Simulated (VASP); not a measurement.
Here is a VASP 6.6.1 calculation.

The input POSCAR:

```
Cd
1.0
    2.5760206668     -3.2104799712      0.0000000000
    2.5760206668      3.2104799712      0.0000000000
    0.0000000000      0.0000000000      5.6838816357
Cd
4
Direct
    0.2211554312      0.7788445688      0.1242561830
    0.7211554312      0.2788445688      0.3757438170
    0.7788445688      0.2211554312      0.8757438170
    0.2788445688      0.7211554312      0.6242561830
```

The input INCAR.step1:

```
SYSTEM = Cd
ALGO = Normal
EDIFF = 1E-4
ENCUT = 520
GGA = PE
ISMEAR = 0
LASPH = .True.
LCHARG = .False.
LREAL = .False.
LWAVE = .True.
NBANDS = 32
NELM = 60
PREC = Accurate
SIGMA = 0.1
```

The input INCAR.step2:

```
SYSTEM = Cd
ALGO = Normal
EDIFF = 1E-6
ENCUT = 520
ISIF = 2
ISMEAR = 0
ISTART = 1
LASPH = .True.
LCHARG = .False.
LMIXTAU = .True.
LREAL = .False.
LWAVE = .False.
METAGGA = R2SCAN
NBANDS = 32
NELM = 60
PREC = Accurate
SIGMA = 0.1
```

The input KPOINTS:

```
k-points
0
Gamma
  4 4 4
  0 0 0
```

Potentials or basis: VASP PAW PBE potentials, release 64 (Cd).

Launch:

```bash
$ cat potpaw_PBE.64/Cd/POTCAR > POTCAR
$ cp INCAR.step1 INCAR
$ mpirun -np 1 vasp_std > vasp.out
$ cp INCAR.step2 INCAR
$ mpirun -np 1 vasp_std > vasp.out
```

(1) Estimate the band gap on the k mesh.

(2) Estimate the pressure.

Answers

(1) zero (bands 24 and 25 overlap by 3.39 eV).

(2) 0.3 GPa.

Caveat: the k points lie up to 0.39 Å⁻¹ apart, too coarse for converged energies and pressures of a metal; the PAW data sets were made with another functional, which shifts forces and pressure a little.

Timing: the r2SCAN single point behind this (4 atoms in its input) took 90 s of wall time on one MPI rank of AMD EPYC 9R45 (Zen 5). The host was shared, so the time is rough.
